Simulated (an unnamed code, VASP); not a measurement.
# One calculation of Cd, two programs

Contents of INCAR:

```
PREC = Accurate ; ENCUT = 500
EDIFF = 1E-7 ; ISMEAR = -1
SIGMA = 0.1 ; LREAL = False
LASPH = True ; NELM = 120
ALGO = Normal ; ISIF = 3
LWAVE = False ; LCHARG = False
GGA = RP ; IBRION = 2
NSW = 80 ; EDIFFG = -0.01
GGA_COMPAT = False ; NELMIN = 4
```

The input KPOINTS:

```
regular mesh
0
Gamma
  11 11 11
```

File POSCAR:

```
Cd
1.0
    2.8566758760      0.0000000000      0.0000000000
    0.0000000000      2.8566758760      0.0000000000
    0.0000000000      0.0000000000      2.8566758760
Cd
1
Direct
    0.0000000000      0.0000000000      0.0000000000
```

Input for the unnamed code:

```yaml
crystal:
  lattice:
    - [2.856675876, 0.0, 0.0]
    - [0.0, 2.856675876, 0.0]
    - [0.0, 0.0, 2.856675876]
  atoms:
    - { symbol: Cd, position: [0.0, 0.0, 0.0] }
hamiltonian:
  xc: rpbe
  pseudopotentials:
    kind: paw
    paw:
      Cd: "pseudopotentials/Cd.paw"
basis:
  ecutwfc: 420
  fft_grid_basis: typed
kpoints:
  mp_grid: { grid: [11, 11, 11], shift: [0, 0, 0] }
magnetization:
  spin_polarized: false
scf:
  occupations: { method: fermi_dirac, width: 0.1 }
relax:
  max_steps: 60
  f_tol: 0.01
  cell: {}
```

Alike in both runs: task relaxation of cell and atoms; functional RPBE; k mesh 11 × 11 × 11; occupations fermi-dirac, width 0.1 eV; no spin polarisation.

```csv
,VASP,unnamed code
version,VASP 6.6.1,unnamed code
potentials or method,"VASP PAW PBE potentials, release 64 (Cd), cutoff 500 eV","plane waves (420 eV) with PAW, scalar-relativistic"
valence electrons in the cell,12,20
```

```csv
,VASP,unnamed code,unnamed code less VASP
relaxed volume (Å³/atom),28.52,28.85,+0.327
relaxed cell length with the largest relative difference (Å),3.055,3.067,+0.0116
```

VASP's potentials were made for PBE, not for RPBE. VASP's potentials hold 12 valence electrons a cell and the unnamed code's 20, so a difference there can come from the potentials and not from the codes.

Noted on VASP's run: the volume moved by over 15 %.
